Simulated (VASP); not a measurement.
Input of a VASP 6.6.1 run:

The input INCAR:

```
PREC = Accurate
ENCUT = 500
EDIFF = 1E-7
ISMEAR = 0
SIGMA = 0.01
LREAL = False
LASPH = True
NELM = 120
ALGO = Normal
ISIF = 3
LWAVE = False
LCHARG = False
GGA = PE
IBRION = 2
NSW = 100
EDIFFG = -0.01
GGA_COMPAT = False
NELMIN = 4
```

File KPOINTS:

```
Automatic mesh
0
Gamma
  12 12 4
```

The input POSCAR:

```
TePbS4
1.0
    3.8412749933      0.0000000000      0.0000000000
   -1.9206374966      3.3266417271      0.0000000000
    0.0000000000      0.0000000000     13.3736972198
Te Pb S
1 1 4
Direct
    0.0000000000      0.0000000000      0.5000000000
    0.0000000000      0.0000000000      0.0000000000
    0.6666666667      0.3333333333      0.8839429404
    0.6666666667      0.3333333333      0.3845343925
    0.3333333333      0.6666666667      0.6154656075
    0.3333333333      0.6666666667      0.1160570596
```

Potentials or basis: VASP PAW PBE potentials, release 64 (Te, Pb_d, S).

The run is started by

```bash
$ cat potpaw_PBE.64/Te/POTCAR potpaw_PBE.64/Pb_d/POTCAR potpaw_PBE.64/S/POTCAR > POTCAR
$ mpirun -np 1 vasp_std > vasp.out
```

Problem. Predict the space group after relaxing (to 0.1 Å).

Solution. P-3m1 (No. 164).

Problem. Predict the band gap on the k mesh.

Solution. 0.20 eV (least direct gap 0.86 eV).

Problem. What does it give for the relaxed cell?

Solution. a = 3.845 Å, b = 3.845 Å, c = 13.334 Å, α = 90.00°, β = 90.00°, γ = 120.00°.

Final structure:
```xyz
6
Lattice="3.8452 0.0000 0.0000 -1.9226 3.3300 0.0000 0.0000 0.0000 13.3338" Properties=species:S:1:pos:R:3 pbc="T T T"
Te   -1.9226    3.3300    6.6669
Pb   -1.9226    3.3300    0.0000
S     1.9226    1.1100   11.7851
S     1.9226    1.1100    5.1314
S     0.0000    2.2200    8.2024
S     0.0000    2.2200    1.5488
```

Caveat: spin-orbit coupling is left out, which moves the levels of the heavy elements. A k mesh can miss the band edges.

The PBE cell relaxation behind this (6 atoms in its input) took 25 min on one MPI rank of Intel Xeon 8259CL. The host was shared, so the time is rough.
